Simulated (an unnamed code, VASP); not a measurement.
# Pd in VASP and in the unnamed code

```
Pd
1.0
     2.77583    0.00000    0.00000
    -1.38792    2.40394    0.00000
     0.00000    0.00000    9.17873
Pd
4
Direct
  0.00000 0.00000 0.00000
  0.00000 0.00000 0.50000
  0.33333 0.66667 0.25000
  0.66667 0.33333 0.75000
```

Alike in both runs: task single point; functional LDA; k mesh 15 × 15 × 4; occupations fermi-dirac, width 0.05 eV; collinear spin.

|  | VASP | unnamed code |
| --- | --- | --- |
| version | VASP 6.6.1 | unnamed code |
| potentials or method | VASP PAW LDA potentials, release 64 (Pd) | plane waves (420 eV) with PAW, scalar-relativistic |
| plane-wave cutoff (eV) | 520 | 420 |
| valence electrons in the cell | 40 | 72 |

The unnamed code gave:

| Quantity | Value |
| --- | --- |
| pressure (GPa) | -14.1 |
| traceless stress, the component that is largest in VASP (GPa) | -0.03 |
| net moment per atom (μB) | 0.00 |

What did VASP give for the same quantities?

Pressure (GPa): -13.9; traceless stress, the component that is largest in VASP (GPa): -0.07; net moment per atom (μB): 0.00.

The unnamed code warns that its potentials were made for another functional, while VASP's fit it. LDA's correlation is that of Perdew and Zunger in VASP and of Perdew and Wang (1992) in the unnamed code. VASP's potentials hold 40 valence electrons a cell and the unnamed code's 72, so a difference there can come from the potentials and not from the codes. The unnamed code's warnings: seeded moment not kept.

Run times:

- unnamed code: 21 s of wall time on 2 threads of an Arm Neoverse V1, started by `dft run input.yaml --threads 2 --pin off --max-ram 5120MiB --backend cpu --events-out ev --progress --plain --runs-dir out`.

Each run was timed once on a host shared with other jobs, which can slow it. A time includes anything else that the run computed. The unnamed code was a development build. These times show the scale of the cost.
